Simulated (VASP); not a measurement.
Set up this calculation in VASP 6.6.1, as the native input.

- Task: relaxation of cell and atoms
- Functional: PBE
- Potentials or basis: VASP PAW PBE potentials, release 64 (Mg, Sn_d, N)
- Cutoff: 600 eV
- k mesh: 4 × 4 × 4
- Occupations: gaussian, width 0.2 eV
- Spin: no spin polarisation
- Dipole correction: no
- Further INCAR settings: ALGO = Normal; EDIFF = 1e-07; IBRION = 2; EDIFFG = -0.08; NSW = 36; ISIF = 3

The structure of Mg3Sn2N2 lies in POSCAR:

```
Mg3Sn2N2
1.0
    2.6697878700      1.5414027500      4.5270478600
   -2.6697878700      1.5414027500      4.5270478600
    0.0000000000     -3.0828054900      4.5270478600
Mg Sn N
3 2 2
Direct
    0.0000000000      0.0000000000      0.5000000000
    0.5000000000      0.0000000000      0.0000000000
    0.0000000000      0.5000000000      0.0000000000
    0.5000000000      0.5000000000      0.5000000000
    0.0000000000      0.0000000000      0.0000000000
    0.2809000000      0.2809000000      0.2809000000
    0.7191000000      0.7191000000      0.7191000000
```

The cell was generated, and may not be a known phase.

One way to write it, as run:

INCAR

```
SYSTEM = Mg3Sn2N2
ALGO = Normal ; EDIFF = 1E-7
EDIFFG = -0.08 ; ENCUT = 600
GGA = PE ; IBRION = 2
ISIF = 3 ; ISMEAR = 0
LASPH = .TRUE. ; LCHARG = .FALSE.
LREAL = .FALSE. ; LWAVE = .FALSE.
NELM = 80 ; NSW = 36
PREC = Accurate ; SIGMA = 0.2
```

KPOINTS

```
k-points
0
G
  4 4 4
  0 0 0
```

Potentials or basis: VASP PAW PBE potentials, release 64 (Mg, Sn_d, N).

Launch:

```sh
$ cat potpaw_PBE.64/Mg/POTCAR potpaw_PBE.64/Sn_d/POTCAR potpaw_PBE.64/N/POTCAR > POTCAR
$ mpirun -np 1 vasp_std > vasp.out
```

Results of the run:

| Item | Value |
| --- | --- |
| Relaxed volume | 20.66 Å³/atom |
| Relaxed cell | a = 5.313 Å, b = 5.313 Å, c = 5.313 Å, α = 80.72°, β = 80.72°, γ = 80.72° |
| Space group after relaxing (to 0.1 Å) | R-3m (No. 166) |
| Energy gained by relaxing | 416.1 meV/atom |
| Ionic steps | 19 |
| Pressure after relaxing | 0.2 GPa |
| Largest force after relaxing | 0.066 eV/Å |
| Band gap on the k mesh | zero (bands 22 and 23 overlap by 0.65 eV) |

Caveat: the volume moved by over 15 % at a fixed basis, so the end points are rough; spin-orbit coupling is left out, which moves the levels of the heavy elements; the relaxation stopped at a loose force limit of 0.08 eV/Å, so its end isn't a converged minimum.

It took 8 min on 1 thread of Intel(R) Xeon(R) 6975P-C (Granite Rapids), with other jobs on the host, peak memory 0.37 GiB.
